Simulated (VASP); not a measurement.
Write the native input for VASP 6.6.1 that does the following.

- Task: single point
- Functional: PBE
- Potentials or basis: VASP PAW PBE potentials, release 64 (In_d, Se)
- Cutoff: 520 eV
- k mesh: 12 × 12 × 12
- Occupations: gaussian, width 0.02 eV
- Spin: no spin polarisation
- Dipole correction: no
- Further INCAR settings: ALGO = Normal; EDIFF = 1e-06; NBANDS = 27

The structure of InSe lies in POSCAR:

```
InSe
1.0
    2.0436697557      1.1799132836      9.3140734983
   -2.0436697557      1.1799132836      9.3140734983
    0.0000000000     -2.3598265672      9.3140734983
In Se
2 2
Direct
    0.1066538290      0.1066538290      0.1066538290
    0.0055263885      0.0055263885      0.0055263885
    0.6266333968      0.6266333968      0.6266333968
    0.8188843756      0.8188843756      0.8188843756
```

These files were run (other wordings do the same):

INCAR

```
SYSTEM = InSe
PREC = Accurate
ENCUT = 520
EDIFF = 1E-6
ISMEAR = 0
SIGMA = 0.02
LREAL = .FALSE.
LASPH = .TRUE.
NELM = 100
ALGO = Normal
ISIF = 2
LWAVE = .FALSE.
LCHARG = .TRUE.
GGA = PE
LELF = .TRUE.
LVHAR = .TRUE.
NBANDS = 27
```

KPOINTS

```
regular mesh
0
G
  12 12 12
  0 0 0
```

Potentials or basis: VASP PAW PBE potentials, release 64 (In_d, Se).

Launch:

```bash
$ cat potpaw_PBE.64/In_d/POTCAR potpaw_PBE.64/Se/POTCAR > POTCAR
$ mpirun -np 1 vasp_std > vasp.out
```

Results of the run:

```yaml
Pressure: 0.0 GPa
Largest_force: 0.013 eV/Å
Band_gap_on_the_k_mesh: 0.76 eV
```

Caveat: spin-orbit coupling is left out, which moves the levels of the heavy elements.

Run time: 93 min on 1 thread of Intel Xeon 8259CL, with other jobs on the host, peak memory 1.1 GiB.
